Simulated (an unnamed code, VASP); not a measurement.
**CdI: VASP beside the unnamed code**

INCAR

```
ALGO = Normal
EDIFF = 1E-7
EDIFFG = -0.01
ENCUT = 600
GGA = PE
IBRION = 2
ISIF = 3
ISMEAR = 0
LASPH = T
LCHARG = F
LREAL = F
LWAVE = F
NELM = 100
NSW = 100
PREC = Accurate
SIGMA = 0.1
```

File KPOINTS:

```
k-points
0
Gamma
  16 16 16
```

File POSCAR:

```
CdI
1.0
    0.0000000000      3.2299009903      3.2299009903
    3.2299009903      0.0000000000      3.2299009903
    3.2299009903      3.2299009903      0.0000000000
Cd I
1 1
Direct
    0.0000000000      0.0000000000      0.0000000000
    0.5000000000      0.5000000000      0.5000000000
```

Input for the unnamed code:

```yaml
crystal:
  lattice:
    - [0.0, 3.2299009903, 3.2299009903]
    - [3.2299009903, 0.0, 3.2299009903]
    - [3.2299009903, 3.2299009903, 0.0]
  atoms:
    - { symbol: Cd, position: [0.0, 0.0, 0.0] }
    - { symbol: I, position: [0.5, 0.5, 0.5] }
basis:
  ecutwfc: 420
kpoints:
  mp_grid: { grid: [16, 16, 16] }
hamiltonian:
  xc: pbe
scf:
  occupations: { method: gaussian, width: 0.1 }
output:
  forces: true
  stress: true
  eigenvalues: true
relax:
  adjacent_minimum: "off"
  f_tol: 0.01
  max_steps: 80
  cell: { stress_tol: 0.05 }
```

Alike in both runs: task relaxation of cell and atoms; functional PBE; k mesh 16 × 16 × 16; occupations gaussian, width 0.1 eV; no spin polarisation.

|  | VASP | unnamed code |
| --- | --- | --- |
| version | VASP 6.6.1 | unnamed code |
| potentials or method | VASP PAW PBE potentials, release 64 (Cd, I) | scalar-relativistic, plane waves, PAW |
| plane-wave cutoff (eV) | 600 | 420 |
| valence electrons in the cell | 19 | 37 |

The unnamed code gave:

| Property | Result |
| --- | --- |
| gap on the k mesh at the Fermi level, each at its own relaxed structure (eV) | none |
| relaxed volume (Å³/atom) | 35.12 |
| relaxed length of the cell vector where the two differ most in proportion (Å) | 4.631 |

Problem. What did VASP give for the same quantities?

Solution. gap on the k mesh at the Fermi level, each at its own relaxed structure (eV): none; relaxed volume (Å³/atom): 35.23; relaxed length of the cell vector where the two differ most in proportion (Å): 4.636.

A gap of «none» marks a metal or a gap that the smearing closes. VASP's potentials hold 19 valence electrons a cell and the unnamed code's 37, so a difference there can come from the potentials and not from the codes.

Spin-orbit coupling is off throughout.

Cost of the runs:

- unnamed code: 50 s of wall time on 1 thread of an Arm Neoverse V2, started by `dft run input.yaml --threads 1 --pin off --max-ram 2560MiB --backend cpu --events-out ev --progress --plain --runs-dir out`.

Each run was timed once on a shared host, so it is rough. The unnamed code's time covers its whole relaxation, of 4 steps. The unnamed code was a development build.
